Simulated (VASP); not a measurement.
A run of VASP 6.6.1:

INCAR

```
PREC = Accurate
ENCUT = 600
EDIFF = 1E-6
ISMEAR = 0
SIGMA = 0.01
LREAL = F
LASPH = T
NELM = 120
ALGO = Normal
ISIF = 2
LWAVE = F
LCHARG = F
GGA = CA
NBANDS = 46
GGA_COMPAT = F
```

Contents of KPOINTS:

```
regular mesh
0
Gamma
  4 4 3
```

File POSCAR:

```
TiO2
1.0
    5.2910000000      0.0000000000      0.0000000000
   -2.6455000000      4.5821400000      0.0000000000
    0.0000000000      0.0000000000      6.1330000000
Ti O
3 6
Direct
    0.4530000000      0.0000000000      0.3333333333
    0.0000000000      0.4530000000      0.6666666667
    0.5470000000      0.5470000000      0.0000000000
    0.4080000000      0.3030000000      0.2150000000
    0.6970000000      0.1050000000      0.5483300000
    0.8950000000      0.5920000000      0.8816700000
    0.3030000000      0.4080000000      0.7850000000
    0.1050000000      0.6970000000      0.4516700000
    0.5920000000      0.8950000000      0.1183300000
```

Potentials or basis: VASP PAW LDA potentials, release 64 (Ti_sv, O).

Run with:

```sh
$ cat potpaw_LDA.64/Ti_sv/POTCAR potpaw_LDA.64/O/POTCAR > POTCAR
$ mpirun -np 1 vasp_std > vasp.out
```

Hardware: 1 thread of Intel Xeon 8481C, on a shared host.

**Question.** Estimate the wall time of this run.

**Answer.** Run time: 110 s on 1 thread of Intel Xeon 8481C, on a shared host, peak memory 0.25 GiB. Counts: scf iterations 15, k points 9.
